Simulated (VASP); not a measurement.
The system is InGaO2.

```
CELL_PARAMETERS angstrom
1.54287 1.02737 6.71510
-3.04366 1.98427 13.42988
-0.01999 -1.62389 6.66258
ATOMIC_POSITIONS crystal
In 0.99962 0.99089 0.02259
In 0.98472 0.51132 0.00338
Ga 0.48923 0.24746 0.51557
Ga 0.47523 0.74979 0.52180
O 0.12747 0.05809 0.11197
O 0.12903 0.56290 0.10174
O 0.91365 0.45335 0.83886
O 0.90463 0.93412 0.89293
```

```yaml
Program: VASP 6.6.1
Task: relaxation of cell and atoms
Functional: PBE
Potentials_or_basis: VASP PAW PBE potentials, release 64 (In_d, Ga_d, O)
Cutoff: 520 eV
k_mesh: 7 × 4 × 7
Occupations: gaussian, width 0.15 eV
Spin: no spin polarisation
```

At the start: pressure -1.2 GPa; volume 13.51 Å³/atom.

Problem. How do energy, volume and symmetry change on relaxing?

Solution. Over 13 steps the energy falls by 41.7 meV/atom and the volume is 13.23 Å³/atom (-2.1 %); space group P1 (No. 1, to 0.1 Å) before, R-3m (No. 166, to 0.1 Å).

Step by step:
| step | energy change (eV) | largest force (eV/Å) | pressure (GPa) | volume (Å³) |
| --- | --- | --- | --- | --- |
| 1 | 0.0000 | 1.6102 | -1.24 | 108.06 |
| 2 | -0.2600 | 0.6485 | -0.39 | 106.40 |
| 3 | -0.2632 | 0.6090 | -0.18 | 106.19 |
| 4 | -0.3202 | 0.2213 | 0.52 | 105.63 |
| 5 | -0.3236 | 0.1675 | 0.46 | 105.48 |
| 6 | -0.3311 | 0.0988 | -0.29 | 106.07 |
| 7 | -0.3314 | 0.0932 | -0.46 | 106.17 |
| 8 | -0.3329 | 0.0575 | 0.32 | 105.69 |
| 9 | -0.3329 | 0.0565 | 0.08 | 105.78 |
| 10 | -0.3329 | 0.0571 | 0.33 | 105.75 |
| 11 | -0.3329 | 0.0578 | 0.07 | 105.76 |
| 12 | -0.3329 | 0.0560 | 0.16 | 105.76 |
| 13 | -0.3335 | 0.0260 | 0.17 | 105.83 |

Final structure:
```xyz
8
Lattice="1.5169 0.8796 6.6183 -3.0477 1.7582 13.2392 -0.0033 -1.7499 6.6188" Properties=species:S:1:pos:R:3 pbc="T T T"
In    1.5064    0.8625    6.6563
In   -0.0163    1.7429   13.2798
Ga    0.0017    0.0155    9.9695
Ga   -1.5246    0.8923   16.5868
O     0.0007    0.0090    2.3258
O    -1.5208    0.8908    8.9471
O    -0.0008    0.0181   17.6101
O    -1.5273    0.8901   24.2290
```

Run time: the PBE cell relaxation behind this (8 atoms in its input) took 51 min (wall time) on 4 MPI ranks of Intel Xeon Platinum 8259CL (Skylake/Cascade Lake). Launch command: `mpirun -np 4 vasp_std > vasp.out`. The host was shared with other jobs, which can slow a run.
